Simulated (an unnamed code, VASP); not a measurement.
**One calculation of ZrO2, two programs**

The input INCAR:

```
SYSTEM = ZrO2
ALGO = Normal
EDIFF = 1E-6
ENCUT = 600
GGA = PS
GGA_COMPAT = .FALSE.
ISIF = 2
ISMEAR = -1
LASPH = .TRUE.
LCHARG = .TRUE.
LELF = .TRUE.
LREAL = .FALSE.
LVHAR = .TRUE.
LWAVE = .FALSE.
NBANDS = 33
NELM = 120
PREC = Accurate
SIGMA = 0.05
```

The input KPOINTS:

```
k-points
0
G
  9 9 9
  0 0 0
```

Contents of POSCAR:

```
ZrO2
1.0
   -2.0208979526      2.0208979526      5.3812909834
    2.0208979526     -2.0208979526      5.3812909834
    2.0208979526      2.0208979526     -5.3812909834
Zr O
2 4
Direct
    0.7500000000      0.2500000000      0.5000000000
    0.0000000000      0.0000000000      0.0000000000
    0.5483924700      0.0483924700      0.5000000000
    0.9516075300      0.4516075300      0.5000000000
    0.2016075300      0.2016075300      0.0000000000
    0.7983924700      0.7983924700      0.0000000000
```

input.yaml

```yaml
crystal:
  lattice:
    - [-2.0208979526, 2.0208979526, 5.3812909834]
    - [2.0208979526, -2.0208979526, 5.3812909834]
    - [2.0208979526, 2.0208979526, -5.3812909834]
  atoms:
    - { symbol: Zr, position: [0.75, 0.25, 0.5] }
    - { symbol: Zr, position: [0.0, 0.0, 0.0] }
    - { symbol: O, position: [0.54839247, 0.04839247, 0.5] }
    - { symbol: O, position: [0.95160753, 0.45160753, 0.5] }
    - { symbol: O, position: [0.20160753, 0.20160753, 0.0] }
    - { symbol: O, position: [0.79839247, 0.79839247, 0.0] }
kpoints:
  mp_grid: { grid: [9, 9, 9] }
scf:
  occupations: { method: fermi_dirac, width: 0.05 }
hamiltonian:
  xc: pbesol
  pseudopotentials: { kind: all_electron, lapw: { basis_error: 0.002 } }
output:
  forces: true
  stress: true
  eigenvalues: true
```

Change from the starting cell: volume scaled by 1.02.

Alike in both runs: task single point; functional PBEsol; k mesh 9 × 9 × 9; occupations fermi-dirac, width 0.05 eV; no spin polarisation.

|  | VASP | unnamed code |
| --- | --- | --- |
| version | VASP 6.6.1 | unnamed code |
| potentials or method | VASP PAW PBE potentials, release 64 (Zr_sv, O), cutoff 600 eV | all-electron LAPW, scalar-relativistic |

```tsv
	VASP	unnamed code	unnamed code less VASP
gap on the k mesh at the Fermi level (eV)	3.80	3.81	+0.004
least direct gap on the mesh (eV)	4.02	4.03	+0.002
pressure (GPa)	-5.6	-5.8	-0.21
traceless stress, the component that is largest in VASP (GPa)	-0.36	-0.37	-0.015
rms of the force components (eV/Å)	0.068	0.070	+0.0024
```

VASP's potentials were made for PBE, not for PBEsol. Atom by atom the forces differ by 0.002 eV/Å (rms over components). The unnamed code ran all-electron here, and VASP with PAW potentials.

Time and hardware:

- unnamed code: 25 s of wall time on 4 threads of an Arm Neoverse V2, started by `dft run input.yaml --threads 4 --pin off --max-ram 12288MiB --backend cpu --events-out ev --progress --plain --runs-dir out`.

Each time is that of a single run on a host shared with other jobs, which can slow it. A run may also have computed things that aren't shown. The unnamed code was a development build.
